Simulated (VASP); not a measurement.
Runs of VASP 6.6.1 on N. The cells are those of the table. 

```tsv
cell	gap on the mesh (eV)	pressure (GPa)	largest force (eV/Å)
a = 3.527, b = 3.527, c = 13.729 Å, angles 93.1, 86.9, 60.0°, 8 atoms	6.13	2.8	1.62
a = 3.527, b = 3.527, c = 14.897 Å, angles 92.3, 87.7, 60.0°, 8 atoms	6.57	2.0	1.53
a = 3.527, b = 3.527, c = 14.853 Å, angles 90.6, 89.4, 60.0°, 8 atoms	6.58	2.0	1.53
a = 3.527, b = 3.527, c = 14.923 Å, angles 92.8, 87.2, 60.0°, 8 atoms	6.57	2.0	1.53
a = 3.527, b = 3.527, c = 14.000 Å, angles 92.4, 87.6, 60.0°, 8 atoms	6.36	2.3	1.54
a = 3.527, b = 3.527, c = 13.679 Å, angles 91.8, 88.2, 60.0°, 8 atoms	6.19	(b)	1.58
a = 3.527, b = 3.527, c = 13.654 Å, angles 90.6, 89.4, 60.0°, 8 atoms	(a)	2.3	1.54
```

Alike in all rows: task single point; level LDA; potentials or basis VASP PAW LDA potentials, release 64 (N); no spin polarisation; k mesh 7 × 7 × 2; cutoff (eV) 520; smearing gaussian 0.05 eV.

**Question.** Fill in the values left out.

**Answer.** (a) 6.32; (b) 2.5.

Caveats: the standard files for N, O and F lose accuracy on very short bonds; forces of over 1 eV/Å act on the atoms, so gaps and moduli don't describe the material at rest; the stress differs along the axes, from -0 to 6 GPa (at least some runs); the stress differs along the axes, from -0 to 7 GPa (at least some runs); the stress differs along the axes, from -0 to 9 GPa (at least some runs); the stress differs along the axes, from -0 to 8 GPa (at least some runs).

A k mesh can miss the band edges.

Cost: 7 timed runs behind this (LDA single point; inputs of 8 atoms) needed 2.7 to 4.6 min of wall time each (median 3.9 min), on one MPI rank of AMD EPYC 9R45 (Zen 5) or Intel Xeon 8481C. Launch command: `mpirun -np 1 vasp_std > vasp.out`. The hosts were shared with other jobs.
